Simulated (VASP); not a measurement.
# Zr (Im-3m) in VASP: a series of runs

Zr is run at these levels: PBE; tasks: single point, relaxation of cell and atoms.

Program: VASP 6.6.1. These are calculated values, not measurements. Logs are shortened: lines on timing, memory, paths and dates and some standing lists are left out, and cuts for length are marked.

**1. The cell of the first run**

Symmetry: Im-3m, No. 229, cubic system. Conventional cell: a = 3.545 Å, b = 3.545 Å, c = 3.545 Å, α = 90.00°, β = 90.00°, γ = 90.00°. Within 4.0 Å of Zr (site symmetry m-3m) lie 14 Zr at 3.07 to 3.54 Å.

**2. Single point, PBE (volume scaled by 0.975)**

INCAR reads:

```
SYSTEM = Zr
  PREC = Accurate
  ENCUT = 520
  EDIFF = 1E-6
  ISMEAR = -1
  SIGMA = 0.05
  LREAL = .FALSE.
  LASPH = .TRUE.
  NELM = 80
  ALGO = Normal
  ISIF = 2
  LWAVE = .FALSE.
  LCHARG = .FALSE.
  GGA = PE
  NBANDS = 12
```

KPOINTS reads:

```
Automatic mesh
0
G
  16 16 16
  0 0 0
```

POSCAR reads:

```
Zr
1.0
   -1.7724152090      1.7724152090      1.7724152090
    1.7724152090     -1.7724152090      1.7724152090
    1.7724152090      1.7724152090     -1.7724152090
Zr
1
Direct
    0.0000000000      0.0000000000      0.0000000000
```

Potentials or basis: VASP PAW PBE potentials, release 64 (Zr_sv).

Run with:

```sh
cat potpaw_PBE.64/Zr_sv/POTCAR > POTCAR
mpirun -np 1 vasp_std > vasp.out
```

OUTCAR:

```text
SYSTEM = Zr
   PREC = Accurate
   ENCUT = 520
   EDIFF = 1E-6
   ISMEAR = -1
   LREAL = .FALSE.
   LASPH = .TRUE.
   NELM = 80
   ISIF = 2
   GGA = PE

 ion  position               nearest neighbor table
   1  0.000  0.000  0.000-

  LATTYP: Found a body centered cubic cell.
 ALAT       =     3.5448304180

  Lattice vectors:

 A1 = (  -1.7724152090,   1.7724152090,   1.7724152090)
 A2 = (   1.7724152090,  -1.7724152090,   1.7724152090)
 A3 = (   1.7724152090,   1.7724152090,  -1.7724152090)

Analysis of symmetry for initial positions (statically):
=====================================================================
 Subroutine PRICEL returns:
 Original cell was already a primitive cell.

 Routine SETGRP: Setting up the symmetry group for a
 body centered cubic supercell.

 Subroutine GETGRP returns: Found 48 space group operations
 (whereof 48 operations were pure point group operations)
 out of a pool of 48 trial point group operations.

The static configuration has the point symmetry O_h .

Analysis of symmetry for dynamics (positions and initial velocities):
=====================================================================
 Subroutine PRICEL returns:
 Original cell was already a primitive cell.

 Routine SETGRP: Setting up the symmetry group for a
 body centered cubic supercell.

 Subroutine GETGRP returns: Found 48 space group operations
 (whereof 48 operations were pure point group operations)
 out of a pool of 48 trial point group operations.

The dynamic configuration has the point symmetry O_h .

 Subroutine INISYM returns: Found 48 space group operations
 (whereof 48 operations are pure point group operations),
 and found     1 'primitive' translations

----------------------------------------------------------------------------------------

                                     Primitive cell

  volume of cell :      22.2719

  direct lattice vectors                    reciprocal lattice vectors
    -1.772415209  1.772415209  1.772415209     0.000000000  0.282100942  0.282100942
     1.772415209 -1.772415209  1.772415209     0.282100942  0.000000000  0.282100942
     1.772415209  1.772415209 -1.772415209     0.282100942  0.282100942  0.000000000

  length of vectors
     3.069913194  3.069913194  3.069913194     0.398950978  0.398950978  0.398950978

[... 77 lines left out ...]
   NELM   =     80;   NELMIN=  2; NELMDL= -5     # of ELM steps
   EDIFF  = 0.1E-05   stopping-criterion for ELM
   LREAL  =      F    real-space projection
   EDIFFG = 0.1E-04   stopping-criterion for IOM
   NSW    =      0    number of steps for IOM
   IBRION =     -1    ionic relax: 0-MD 1-quasi-New 2-CG
   NFREE  =      0    steps in history (QN), initial steepest desc. (CG)
   ISIF   =      2    stress and relaxation
   ISYM   =      2    0-nonsym 1-usesym 2-fastsym
   POTIM  = 0.5000    time-step for ionic-motion
   TEBEG  =    0.0;   TEEND  =   0.0 temperature during run
   PSTRESS=    0.0 pullay stress
   NELECT =      12.0000    total number of electrons
   NUPDOWN=      -1.0000    fix difference up-down
   EMIN   =  10.00;   EMAX   =-10.00  energy-range for DOS
   EFERMI =   0.00;   METHOD = LEGACY
   ISMEAR =    -1;   SIGMA  =   0.05  broadening in eV -4-tet -1-fermi 0-gaus
   EFERMI_NEDOS =   21; number of points for ismear=-14 and -15
   IALGO  =     38    algorithm
   IMIX   =      4    mixing-type and parameters
     AMIX     =   0.40;   BMIX     =  1.00
     AMIX_MAG =   1.60;   BMIX_MAG =  1.00
  volume/ion in A,a.u.               =      22.27       150.30
  Fermi-wavevector in a.u.,A,eV,Ry     =   1.332140  2.517379 24.144848  1.774596
  Thomas-Fermi vector in A             =   2.461097
   LORBIT       =      0    0 simple, 1 ext, 2 COOP (PROOUT), +10 PAW based schemes
   GGA     = PE    functional components
   LHFCALC =     F    Hartree Fock is set to
   AEXX    =    0.0000 exact exchange contribution
   IVDW    =     0    specifies the selected vdW correction
   LEPSILON=     F    determine dielectric tensor
   LRPA    =     F    only Hartree local field effects (RPA)
 non-spin polarized calculation
  energy-cutoff  :      520.00
  volume of cell :       22.27
 maximum number of plane-waves:       616
   NGX = 11   NGY = 11   NGZ = 11

 number of electron      12.0000000 magnetization

 Free energy of the ion-electron system (eV)
  ---------------------------------------------------
  ext. energy  EPLUGINS =         0.00000000
  ---------------------------------------------------
  free energy    TOTEN  =        -8.43897793 eV

  energy without entropy =       -8.42388151  energy(sigma->0) =       -8.43142972

 E-fermi :   9.2001     XC(G=0): -11.2790

 val. band max:        9.2000205052   @ k =   0.3125   0.1875   0.1875
 cond. band min:       9.2046354378   @ k =   0.1250   0.1250   0.0625
 fundamental gap:      0.0046149326
 Fermi energy:         9.2001429895

 k-point     1 :       0.0000    0.0000    0.0000
  band No.  band energies     occupation
      1     -39.1976      2.00000
      2     -16.6438      2.00000
      3     -16.6438      2.00000
      4     -16.6438      2.00000
      5       3.7716      2.00000
      6      10.3538      0.00000
      7      10.3538      0.00000
      8      10.3538      0.00000
      9      12.9449      0.00000
     10      12.9449      0.00000
     11      21.7427      0.00000
     12      21.7427      0.00000
[... 331 lines left out ...]
 k-point    24 :       0.2500    0.1875    0.0000
  band No.  band energies     occupation
      1     -39.0373      2.00000
      2     -17.5146      2.00000
      3     -17.0017      2.00000
      4     -16.7397      2.00000
      5       6.9835      2.00000
      6       8.6561      1.99996
      7       9.2439      0.58858
      8      12.4165      0.00000
      9      13.6657      0.00000
     10      15.1251      0.00000
     11      20.7018      0.00000
     12      22.3291      0.00000

 [... further k-points ...]
[... 5 lines left out ...]
  --------------------------------------------------------------------------------------
  -------------------------------------------------------------------------------------
  Total        0.3273439      0.3273439      0.3273439     -0.0000000     -0.0000000      0.0000000
  in kB       23.5482364     23.5482364     23.5482364     -0.0000000     -0.0000000      0.0000000
  external PRESSURE =      23.5482364 kB  Pullay stress =       0.0000000 kB

 VOLUME and BASIS-vectors are now :
 -----------------------------------------------------------------------------
  energy-cutoff  :      520.00
  volume of cell :       22.27
      direct lattice vectors                 reciprocal lattice vectors
    -1.772415209  1.772415209  1.772415209     0.000000000  0.282100942  0.282100942
     1.772415209 -1.772415209  1.772415209     0.282100942  0.000000000  0.282100942
     1.772415209  1.772415209 -1.772415209     0.282100942  0.282100942  0.000000000

 POSITION                                       TOTAL-FORCE (eV/Angst)
 -----------------------------------------------------------------------------------
      0.00000      0.00000      0.00000        -0.000000      0.000000     -0.000000
 -----------------------------------------------------------------------------------
    total drift:                                0.000000      0.000000      0.000000

  FREE ENERGIE OF THE ION-ELECTRON SYSTEM (eV)
  ---------------------------------------------------
  free  energy   TOTEN  =        -8.4389779269 eV

  energy  without entropy=       -8.4238815097  energy(sigma->0) =       -8.43142972
```

OSZICAR:

```text
N       E                     dE             d eps       ncg     rms          rms(c)
DAV:   1     0.875558599577E+02    0.87556E+02   -0.70170E+03  3488   0.101E+03
DAV:   2    -0.557299237646E+01   -0.93129E+02   -0.90313E+02  4012   0.271E+02
DAV:   3    -0.868718707353E+01   -0.31142E+01   -0.30611E+01  5316   0.415E+01
DAV:   4    -0.874125619876E+01   -0.54069E-01   -0.54051E-01  3960   0.529E+00
DAV:   5    -0.874199057227E+01   -0.73437E-03   -0.73436E-03  5104   0.488E-01    0.110E+01
DAV:   6    -0.848112673624E+01    0.26086E+00   -0.34971E-01  3764   0.551E+00    0.452E+00
DAV:   7    -0.843583907235E+01    0.45288E-01   -0.18293E-01  4316   0.379E+00    0.671E-01
DAV:   8    -0.843898186834E+01   -0.31428E-02   -0.11012E-02  4060   0.121E+00    0.846E-02
DAV:   9    -0.843898628661E+01   -0.44183E-05   -0.39275E-04  4508   0.166E-01    0.252E-02
DAV:  10    -0.843898237420E+01    0.39124E-05   -0.14838E-05  4044   0.395E-02    0.709E-03
DAV:  11    -0.843897809510E+01    0.42791E-05   -0.19124E-06  3904   0.126E-02    0.245E-03
DAV:  12    -0.843897792693E+01    0.16817E-06   -0.71050E-08  1992   0.216E-03
   1 F= -.84389779E+01 E0= -.84314297E+01  d E =-.150964E-01
```

Wall time 29 s (1 thread of Intel Xeon Platinum 8375C at 2.90GHz (Ice Lake), shared host); peak memory 0.16 GiB.

Results:

| Property | Result |
| --- | --- |
| Free energy | -8.4390 eV |
| Pressure | 2.4 GPa |
| Band gap on the k mesh | zero (band 6 reaches 10.35 eV, above the bottom of band 7 at 8.44 eV) |

Caveat: the cell differs from its parent crystal (volume scaled by 0.975).

**3. Single point, PBE**

This run uses another cell than the first one, of 22.84 Å³/atom, 1.026 times its volume.

INCAR reads:

```
SYSTEM = Zr
PREC = Accurate ; ENCUT = 520
EDIFF = 1E-7 ; ISMEAR = -1
SIGMA = 0.05 ; LREAL = .False.
LASPH = .True. ; NELM = 80
ALGO = Normal ; ISIF = 2
LWAVE = .False. ; LCHARG = .False.
GGA = PE ; NBANDS = 12
```

KPOINTS reads:

```
Automatic mesh
0
Gamma
  16 16 16
  0 0 0
```

POSCAR reads:

```
Zr
1.0
   -1.7874363931      1.7874363931      1.7874363931
    1.7874363931     -1.7874363931      1.7874363931
    1.7874363931      1.7874363931     -1.7874363931
Zr
1
Direct
    0.0000000000      0.0000000000      0.0000000000
```

Potentials or basis: VASP PAW PBE potentials, release 64 (Zr_sv).

Run with:

```sh
cat potpaw_PBE.64/Zr_sv/POTCAR > POTCAR
mpirun -np 1 vasp_std > vasp.out
```

OUTCAR:

```text
SYSTEM = Zr
   PREC = Accurate
   ENCUT = 520
   EDIFF = 1E-7
   ISMEAR = -1
   LREAL = .False.
   LASPH = .True.
   NELM = 80
   ISIF = 2
   GGA = PE

 ion  position               nearest neighbor table
   1  0.000  0.000  0.000-

  LATTYP: Found a body centered cubic cell.
 ALAT       =     3.5748727862

  Lattice vectors:

 A1 = (  -1.7874363931,   1.7874363931,   1.7874363931)
 A2 = (   1.7874363931,  -1.7874363931,   1.7874363931)
 A3 = (   1.7874363931,   1.7874363931,  -1.7874363931)

Analysis of symmetry for initial positions (statically):
=====================================================================
 Subroutine PRICEL returns:
 Original cell was already a primitive cell.

 Routine SETGRP: Setting up the symmetry group for a
 body centered cubic supercell.

 Subroutine GETGRP returns: Found 48 space group operations
 (whereof 48 operations were pure point group operations)
 out of a pool of 48 trial point group operations.

The static configuration has the point symmetry O_h .

Analysis of symmetry for dynamics (positions and initial velocities):
=====================================================================
 Subroutine PRICEL returns:
 Original cell was already a primitive cell.

 Routine SETGRP: Setting up the symmetry group for a
 body centered cubic supercell.

 Subroutine GETGRP returns: Found 48 space group operations
 (whereof 48 operations were pure point group operations)
 out of a pool of 48 trial point group operations.

The dynamic configuration has the point symmetry O_h .

 Subroutine INISYM returns: Found 48 space group operations
 (whereof 48 operations are pure point group operations),
 and found     1 'primitive' translations

----------------------------------------------------------------------------------------

                                     Primitive cell
[... 107 lines left out ...]
   IMIX   =      4    mixing-type and parameters
     AMIX     =   0.40;   BMIX     =  1.00
     AMIX_MAG =   1.60;   BMIX_MAG =  1.00
  volume/ion in A,a.u.               =      22.84       154.15
  Fermi-wavevector in a.u.,A,eV,Ry     =   1.320945  2.496224 23.740738  1.744895
  Thomas-Fermi vector in A             =   2.450734
   LORBIT       =      0    0 simple, 1 ext, 2 COOP (PROOUT), +10 PAW based schemes
   GGA     = PE    functional components
   LHFCALC =     F    Hartree Fock is set to
   AEXX    =    0.0000 exact exchange contribution
   IVDW    =     0    specifies the selected vdW correction
   LEPSILON=     F    determine dielectric tensor
   LRPA    =     F    only Hartree local field effects (RPA)
 non-spin polarized calculation
  energy-cutoff  :      520.00
  volume of cell :       22.84
 maximum number of plane-waves:       630
   NGX = 11   NGY = 11   NGZ = 11

 number of electron      12.0000000 magnetization

 Free energy of the ion-electron system (eV)
  ---------------------------------------------------
  ext. energy  EPLUGINS =         0.00000000
  ---------------------------------------------------
  free energy    TOTEN  =        -8.44341121 eV

  energy without entropy =       -8.42772827  energy(sigma->0) =       -8.43556974

 E-fermi :   8.9174     XC(G=0): -11.1630

 val. band max:        8.9138051964   @ k =  -0.3750  -0.4375   0.0625
 cond. band min:       8.9416308092   @ k =   0.1250   0.1250   0.0625
 fundamental gap:      0.0278256128
 Fermi energy:         8.9174116515

 k-point     1 :       0.0000    0.0000    0.0000
  band No.  band energies     occupation
      1     -39.5331      2.00000
      2     -17.0190      2.00000
      3     -17.0190      2.00000
      4     -17.0190      2.00000
      5       3.5234      2.00000
      6      10.0555      0.00000
      7      10.0555      0.00000
      8      10.0555      0.00000
      9      12.5768      0.00000
     10      12.5768      0.00000
     11      21.3735      0.00000
     12      21.3735      0.00000
[... 331 lines left out ...]
 k-point    24 :       0.2500    0.1875    0.0000
  band No.  band energies     occupation
      1     -39.3886      2.00000
      2     -17.8225      2.00000
      3     -17.3493      2.00000
      4     -17.1071      2.00000
      5       6.7093      2.00000
      6       8.4003      1.99994
      7       8.9507      0.67920
      8      12.0629      0.00000
      9      13.2606      0.00000
     10      14.6698      0.00000
     11      20.1683      0.00000
     12      21.7760      0.00000

 [... further k-points ...]
[... 5 lines left out ...]
  --------------------------------------------------------------------------------------
  -------------------------------------------------------------------------------------
  Total        0.0041886      0.0041886      0.0041886      0.0000000      0.0000000     -0.0000000
  in kB        0.2937816      0.2937816      0.2937816      0.0000000      0.0000000     -0.0000000
  external PRESSURE =       0.2937816 kB  Pullay stress =       0.0000000 kB

 VOLUME and BASIS-vectors are now :
 -----------------------------------------------------------------------------
  energy-cutoff  :      520.00
  volume of cell :       22.84
      direct lattice vectors                 reciprocal lattice vectors
    -1.787436393  1.787436393  1.787436393     0.000000000  0.279730234  0.279730234
     1.787436393 -1.787436393  1.787436393     0.279730234  0.000000000  0.279730234
     1.787436393  1.787436393 -1.787436393     0.279730234  0.279730234  0.000000000

 POSITION                                       TOTAL-FORCE (eV/Angst)
 -----------------------------------------------------------------------------------
      0.00000      0.00000      0.00000         0.000000      0.000000     -0.000000
 -----------------------------------------------------------------------------------
    total drift:                                0.000000      0.000000      0.000000

  FREE ENERGIE OF THE ION-ELECTRON SYSTEM (eV)
  ---------------------------------------------------
  free  energy   TOTEN  =        -8.4434112104 eV

  energy  without entropy=       -8.4277282689  energy(sigma->0) =       -8.43556974
```

It took 33 s on 1 thread of Intel Xeon Platinum 8375C at 2.90GHz (Ice Lake), shared host; peak memory 0.16 GiB.

What came out:

```yaml
Free_energy: -8.4434 eV
Pressure: 0.0 GPa
Band_gap_on_the_k_mesh: zero (band 6 reaches 10.06 eV, above the bottom of band 7 at 8.18 eV)
```

**4. Single point, PBE (volume scaled by 1.025)**

INCAR reads:

```
ALGO = Normal
EDIFF = 1E-6
ENCUT = 520
GGA = PE
ISIF = 2
ISMEAR = -1
LASPH = T
LCHARG = F
LREAL = F
LWAVE = F
NBANDS = 12
NELM = 80
PREC = Accurate
SIGMA = 0.05
```

KPOINTS reads:

```
k-points
0
Gamma
  16 16 16
```

POSCAR reads:

```
Zr
1.0
   -1.8022092646      1.8022092646      1.8022092646
    1.8022092646     -1.8022092646      1.8022092646
    1.8022092646      1.8022092646     -1.8022092646
Zr
1
Direct
    0.0000000000      0.0000000000      0.0000000000
```

Run with:

```sh
cat potpaw_PBE.64/Zr_sv/POTCAR > POTCAR
mpirun -np 1 vasp_std > vasp.out
```

It took 36 s on 1 thread of Intel Xeon Platinum 8375C at 2.90GHz (Ice Lake), shared host; peak memory 0.16 GiB.

The run converged. Its results:

- Free energy: -8.4400 eV
- Pressure: -2.1 GPa
- Band gap on the k mesh: zero (band 6 reaches 9.77 eV, above the bottom of band 7 at 7.93 eV)

Levels at points of the mesh, in eV from the Fermi level:
```
           k point  band 3  band 4  band 5  band 6  band 7  band 8  band 9  band 10
(0.00, 0.00, 0.00)  -26.03  -26.03   -5.36    1.12    1.12    1.12    3.58     3.58
(0.50, 0.00, 0.00)  -26.33  -26.03   -2.76   -0.65    1.57    3.56    4.23     6.26
(0.50, 0.50, 0.50)  -26.68  -26.68   -2.50   -2.50    5.60    5.60    5.60     7.36
```

Caveat: the cell differs from its parent crystal (volume scaled by 1.025).

**5. Single point, PBE (volume scaled by 1.05)**

INCAR reads:

```
SYSTEM = Zr
PREC = Accurate
ENCUT = 520
EDIFF = 1E-7
ISMEAR = -1
SIGMA = 0.05
LREAL = .FALSE.
LASPH = .TRUE.
NELM = 80
ALGO = Normal
ISIF = 2
LWAVE = .FALSE.
LCHARG = .FALSE.
GGA = PE
NBANDS = 12
```

KPOINTS reads:

```
regular mesh
0
G
  16 16 16
  0 0 0
```

POSCAR reads:

```
Zr
1.0
   -1.8167438380      1.8167438380      1.8167438380
    1.8167438380     -1.8167438380      1.8167438380
    1.8167438380      1.8167438380     -1.8167438380
Zr
1
Direct
    0.0000000000      0.0000000000      0.0000000000
```

Run with:

```sh
cat potpaw_PBE.64/Zr_sv/POTCAR > POTCAR
mpirun -np 1 vasp_std > vasp.out
```

Run time: 35 s. Hardware: 1 thread of Intel Xeon Platinum 8375C at 2.90GHz (Ice Lake), shared host; peak memory 0.16 GiB.

It converged, with:

| Item | Value |
| --- | --- |
| Free energy | -8.4294 eV |
| Pressure | -4.0 GPa |
| Band gap on the k mesh | zero (band 6 reaches 9.49 eV, above the bottom of band 7 at 7.69 eV) |

Levels at points of the mesh, in eV from the Fermi level:
| k point | band 3 | band 4 | band 5 | band 6 | band 7 | band 8 | band 9 | band 10 |
| --- | --- | --- | --- | --- | --- | --- | --- | --- |
| (0.00, 0.00, 0.00) | -26.11 | -26.11 | -5.32 | 1.10 | 1.10 | 1.10 | 3.49 | 3.49 |
| (0.50, 0.00, 0.00) | -26.39 | -26.12 | -2.70 | -0.61 | 1.47 | 3.47 | 4.12 | 6.08 |
| (0.50, 0.50, 0.50) | -26.72 | -26.72 | -2.41 | -2.41 | 5.44 | 5.44 | 5.44 | 7.18 |

Caveat: the cell differs from its parent crystal (volume scaled by 1.05).

[end of part 1 of 2]
